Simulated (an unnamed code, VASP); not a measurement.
## Two plane-wave programs on Mg5ZnS6

The input POSCAR:

```
Mg5ZnS6
1.0
    6.9595103975      0.0000000000      0.0000000000
   -3.4797551988      6.0271128022      0.0000000000
    0.0000000000      0.0000000000      6.4698922000
Mg Zn S
5 1 6
Direct
    0.0000000000      0.6698280000      0.0024080000
    0.6698280000      0.0000000000      0.0024080000
    0.3301720000      0.3301720000      0.0024080000
    0.3333333333      0.6666666667      0.5029450000
    0.6666666667      0.3333333333      0.5029450000
    0.0000000000      0.0000000000      0.5042070000
    0.0000000000      0.6768880000      0.3846750000
    0.6768880000      0.0000000000      0.3846750000
    0.3231120000      0.3231120000      0.3846750000
    0.3333333333      0.6666666667      0.8842660000
    0.0000000000      0.0000000000      0.8701200000
    0.6666666667      0.3333333333      0.8842660000
```

Contents of INCAR.step1:

```
PREC = Accurate
ENCUT = 520
ISMEAR = 0
SIGMA = 0.02
LREAL = F
LASPH = T
NELM = 100
NBANDS = 41
GGA = PE
ALGO = Normal
EDIFF = 1E-4
LWAVE = T
LCHARG = F
```

Contents of INCAR.step2:

```
PREC = Accurate
ENCUT = 520
EDIFF = 1E-6
ISMEAR = 0
SIGMA = 0.02
LREAL = F
LASPH = T
NELM = 100
ALGO = Normal
ISIF = 2
LWAVE = F
LCHARG = F
METAGGA = R2SCAN
LMIXTAU = T
NBANDS = 41
ISTART = 1
```

The input KPOINTS:

```
Automatic mesh
0
Gamma
  6 6 4
```

Input for the unnamed code:

```yaml
crystal:
  lattice:
    - [6.9595103975, 0.0, 0.0]
    - [-3.4797551988, 6.0271128022, 0.0]
    - [0.0, 0.0, 6.4698922]
  atoms:
    - { symbol: Mg, position: [0.0, 0.669828, 0.002408] }
    - { symbol: Mg, position: [0.669828, 0.0, 0.002408] }
    - { symbol: Mg, position: [0.330172, 0.330172, 0.002408] }
    - { symbol: Mg, position: [0.3333333333, 0.6666666667, 0.502945] }
    - { symbol: Mg, position: [0.6666666667, 0.3333333333, 0.502945] }
    - { symbol: Zn, position: [0.0, 0.0, 0.504207] }
    - { symbol: S, position: [0.0, 0.676888, 0.384675] }
    - { symbol: S, position: [0.676888, 0.0, 0.384675] }
    - { symbol: S, position: [0.323112, 0.323112, 0.384675] }
    - { symbol: S, position: [0.3333333333, 0.6666666667, 0.884266] }
    - { symbol: S, position: [0.0, 0.0, 0.87012] }
    - { symbol: S, position: [0.6666666667, 0.3333333333, 0.884266] }
basis:
  ecutwfc: 500
kpoints:
  mp_grid: { grid: [6, 6, 4] }
  band_path:
    path:
      - [[0.0, 0.0, 0.0], [0.5, 0.0, 0.0], [0.33333333, 0.33333333, 0.0], [0.0, 0.0, 0.0], [0.0, 0.0, 0.5], [0.5, 0.0, 0.5], [0.33333333, 0.33333333, 0.5], [0.0, 0.0, 0.5]]
      - [[0.5, 0.0, 0.5], [0.5, 0.0, 0.0]]
      - [[0.33333333, 0.33333333, 0.5], [0.33333333, 0.33333333, 0.0], [0.33333333, 0.33333333, -0.5]]
    npoints: 10
hamiltonian:
  xc: r2scan
scf:
  occupations: { method: gaussian, width: 0.02 }
  n_extra_bands: 30
output:
  forces: true
  stress: true
  eigenvalues: true
  populations: true
  dos: { projected: true, de: 0.02, nscf_kmesh: { grid: [9, 9, 6] } }
  bader: false
  write_density: true
  write_potential: true
  elf: true
  volumetric_format: npy
```

Alike in both runs: task single point; functional r2SCAN; k mesh 6 × 6 × 4; occupations gaussian, width 0.02 eV; no spin polarisation.

```csv
,VASP,unnamed code
version,VASP 6.6.1,unnamed code
potentials or method,"VASP PAW PBE potentials, release 64 (Mg, Zn, S)","scalar-relativistic, plane waves, PAW"
plane-wave cutoff (eV),520,500
valence electrons in the cell,58,98
```

VASP gave:

* gap on the k mesh at the Fermi level (eV): 3.77
* least direct gap on the mesh (eV): 3.77
* pressure (GPa): -1.4
* traceless stress, the component that is largest in VASP (GPa): 0.05
* rms of the force components (eV/Å): 0.009

What did the unnamed code give for the same quantities?

gap on the k mesh at the Fermi level (eV): 3.78; least direct gap on the mesh (eV): 3.78; pressure (GPa): -1.2; traceless stress, the component that is largest in VASP (GPa): 0.03; rms of the force components (eV/Å): 0.018.

VASP's potentials were made for PBE, not for r2SCAN. Atom by atom the forces differ by 0.009 eV/Å (rms over components). VASP's potentials hold 58 valence electrons a cell and the unnamed code's 98, so a difference there can come from the potentials and not from the codes.

Cost of the runs:

- unnamed code: 62 s of wall time on 4 threads of an Intel Xeon 6975P-C (Granite Rapids), started by `dft run input.yaml --threads 4 --pin off --max-ram 8192MiB --backend cpu --events-out ev --progress --plain --runs-dir out`.

Each time is that of a single run on a host shared with other jobs, which can slow it. A run may also have computed things that aren't shown. The unnamed code was a development build.
